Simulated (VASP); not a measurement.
A run of VASP 6.6.1 is set up as follows.

The input INCAR:

```
SYSTEM = Y
  PREC = Accurate
  ENCUT = 520
  EDIFF = 1E-6
  ISMEAR = 0
  SIGMA = 0.15
  LREAL = .FALSE.
  LASPH = .TRUE.
  NELM = 60
  ALGO = Fast
  ISIF = 2
  LWAVE = .FALSE.
  LCHARG = .FALSE.
  GGA = PS
  NBANDS = 18
```

File KPOINTS:

```
regular mesh
0
G
  18 18 10
  0 0 0
```

The input POSCAR:

```
Y
1.0
    3.5925937875      0.0000000000      0.0000000000
   -1.7962968937      3.1112774854      0.0000000000
    0.0000000000      0.0000000000      5.9374179763
Y
2
Direct
    0.3333333333      0.6666666667      0.2500000000
    0.6666666667      0.3333333333      0.7500000000
```

Potentials or basis: VASP PAW PBE potentials, release 64 (Y_sv).

Launch:

```console
$ cat potpaw_PBE.64/Y_sv/POTCAR > POTCAR
$ mpirun -np 1 vasp_std > vasp.out
```

Question: Predict the band gap on the k mesh.

Answer: Zero (bands 11 and 12 overlap by 1.10 eV).

Question: What does it give for the pressure?

Answer: -2.3 GPa.

Stress tensor (GPa, compression positive):
```
-1.29  0.00  0.00
 0.00 -1.29  0.00
 0.00  0.00 -4.41
```

Caveat: the PAW data sets were made with another functional, which shifts forces and pressure a little.

Cost: the PBEsol single point behind this (2 atoms in its input) needed 9.9 min of wall time on one MPI rank of AMD EPYC 7R43 (Zen 3). The host was shared with other jobs, which can slow a run.
